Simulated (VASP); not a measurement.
Wanted: the native input for a VASP 6.6.1 run.

```yaml
Task: relaxation of cell and atoms
Functional: r2SCAN
Potentials_or_basis: VASP PAW PBE potentials, release 64 (Ga_d, N)
Cutoff: 600 eV
k_mesh: 8 × 8 × 4
Occupations: gaussian, width 0.01 eV
Spin: no spin polarisation
Target_pressure: 10 GPa
Dipole_correction: no
Further_INCAR_settings: ALGO = Normal; EDIFF = 1e-06; IBRION = 2; EDIFFG = -0.002; NSW = 100; ISIF = 3
```

The system is GaN.

```
Ga N
1.0
     3.18310    0.00000    0.00000
    -1.59155    2.75665    0.00000
     0.00000    0.00000    5.18358
Ga N
2 2
Direct
  0.33333 0.66667 0.99911
  0.66667 0.33333 0.49911
  0.33333 0.66667 0.37589
  0.66667 0.33333 0.87589
```

One way to write it, as run:

POSCAR

```
GaN
1.0
    3.1831025598      0.0000000000      0.0000000000
   -1.5915512799      2.7566476796      0.0000000000
    0.0000000000      0.0000000000      5.1835786652
Ga N
2 2
Direct
    0.3333333333      0.6666666667     -0.0008903619
    0.6666666667      0.3333333333      0.4991096381
    0.3333333333      0.6666666667      0.3758903619
    0.6666666667      0.3333333333      0.8758903619
```

INCAR.step1

```
  ALGO = Normal
  EDIFF = 1E-4
  ENCUT = 600
  GGA = PE
  ISMEAR = 0
  LASPH = T
  LCHARG = F
  LREAL = F
  LWAVE = T
  NELM = 60
  PREC = Accurate
  SIGMA = 0.01
```

INCAR.step2

```
  ALGO = Normal
  EDIFF = 1E-6
  EDIFFG = -0.002
  ENCUT = 600
  IBRION = 2
  ISIF = 3
  ISMEAR = 0
  ISTART = 1
  LASPH = T
  LCHARG = F
  LMIXTAU = T
  LREAL = F
  LWAVE = F
  METAGGA = R2SCAN
  NELM = 60
  NSW = 100
  PREC = Accurate
  PSTRESS = 100.0
  SIGMA = 0.01
```

KPOINTS

```
k-points
0
Gamma
  8 8 4
```

Potentials or basis: VASP PAW PBE potentials, release 64 (Ga_d, N).

The run is started by

```sh
$ cat potpaw_PBE.64/Ga_d/POTCAR potpaw_PBE.64/N/POTCAR > POTCAR
$ cp INCAR.step1 INCAR
$ mpirun -np 1 vasp_std > vasp.out
$ cp INCAR.step2 INCAR
$ mpirun -np 1 vasp_std > vasp.out
```

Results of the run:

| Item | Value |
| --- | --- |
| Relaxed volume | 10.92 Å³/atom |
| Relaxed cell | a = 3.140 Å, b = 3.140 Å, c = 5.115 Å, α = 90.00°, β = 90.00°, γ = 120.00° |
| Space group after relaxing (to 0.1 Å) | P6_3mc (No. 186) |
| Energy change on relaxing (the run minimises the enthalpy) | +15.2 meV/atom |
| Ionic steps | 24 |
| Pressure after relaxing | 10.0 GPa |
| Band gap on the k mesh | 2.62 eV |

Caveat: the cell is relaxed towards a set pressure, so the run minimises the enthalpy, not the energy; the PAW data sets were made with another functional, which shifts forces and pressure a little.

Wall time 48 min on 1 thread of Intel Xeon 8259CL (shared host), peak memory 0.22 GiB.
